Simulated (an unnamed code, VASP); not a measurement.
Au in VASP and in the unnamed code

Contents of POSCAR:

```
Au
1.0
   -1.6572690000      1.6572690000      1.6572690000
    1.6572690000     -1.6572690000      1.6572690000
    1.6572690000      1.6572690000     -1.6572690000
Au
1
Direct
    0.0000000000      0.0000000000      0.0000000000
```

File INCAR.step1:

```
ALGO = Normal ; EDIFF = 1E-5
ENCUT = 520 ; GGA = PE
ISIF = 2 ; ISMEAR = -1
LASPH = T ; LREAL = F
LWAVE = T ; NBANDS = 12
NELM = 80 ; PREC = Accurate
SIGMA = 0.05
```

The input INCAR.step2:

```
AEXX = 0.5 ; ALGO = Normal
EDIFF = 1E-6 ; ENCUT = 520
ISIF = 2 ; ISMEAR = -1
ISTART = 1 ; LASPH = T
LCHARG = T ; LELF = T
LHFCALC = T ; LMIXTAU = T
LREAL = F ; LVHAR = T
LWAVE = F ; METAGGA = R2SCAN
NBANDS = 12 ; NELM = 80
PREC = Accurate ; PRECFOCK = Normal
SIGMA = 0.05
```

KPOINTS

```
k-points
0
Gamma
  6 6 6
```

File input:

```
crystal:
  lattice:
    - [-1.657269, 1.657269, 1.657269]
    - [1.657269, -1.657269, 1.657269]
    - [1.657269, 1.657269, -1.657269]
  atoms:
    - { symbol: Au, position: [0.0, 0.0, 0.0] }
hamiltonian:
  xc: r2scan50
  pseudopotentials: { kind: paw }
kpoints:
  mp_grid: { grid: [6, 6, 6] }
scf:
  occupations: { method: fermi_dirac, width: 0.05 }
output:
  forces: true
  stress: true
  eigenvalues: true
  write_density: true
  write_potential: true
  elf: true
  volumetric_format: npy
```

Alike in both runs: task single point; functional r2SCAN50; k mesh 6 × 6 × 6; occupations fermi-dirac, width 0.05 eV; no spin polarisation.

```csv
,VASP,unnamed code
version,VASP 6.6.1,unnamed code
potentials or method,"VASP PAW PBE potentials, release 64 (Au)",unnamed-code PAW
plane-wave cutoff (eV),520,500
valence electrons in the cell,11,19
```

```csv
,VASP,unnamed code,unnamed code less VASP
gap on the k mesh at the Fermi level (eV),none,none,-
pressure (GPa),-6.2,-6.0,+0.22
```

VASP's potentials were made for PBE, not for r2SCAN50. A gap of «none» marks a metal or a gap that the smearing closes. VASP's potentials hold 11 valence electrons a cell and the unnamed code's 19, so a difference there can come from the potentials and not from the codes.

The k mesh is coarse, so the values compare programs but aren't converged. Spin-orbit coupling is off throughout.

Time and hardware:

|  | VASP | unnamed code |
| --- | --- | --- |
| wall time | not given | 6.9 s |
| run on | 1 core | 2 threads |
| processor | Intel Xeon Platinum 8259CL (Skylake/Cascade Lake) | AMD EPYC 7R13 (Zen 3) |
| GPUs | none | 1 NVIDIA H100 GPU |
| launch command | `mpirun -np 1 vasp_std > vasp.out` | not recorded |

Each time is that of a single run on a host shared with other jobs, which can slow it. A time includes anything else that the run computed. The unnamed code was a development build. These times show the scale of the cost.
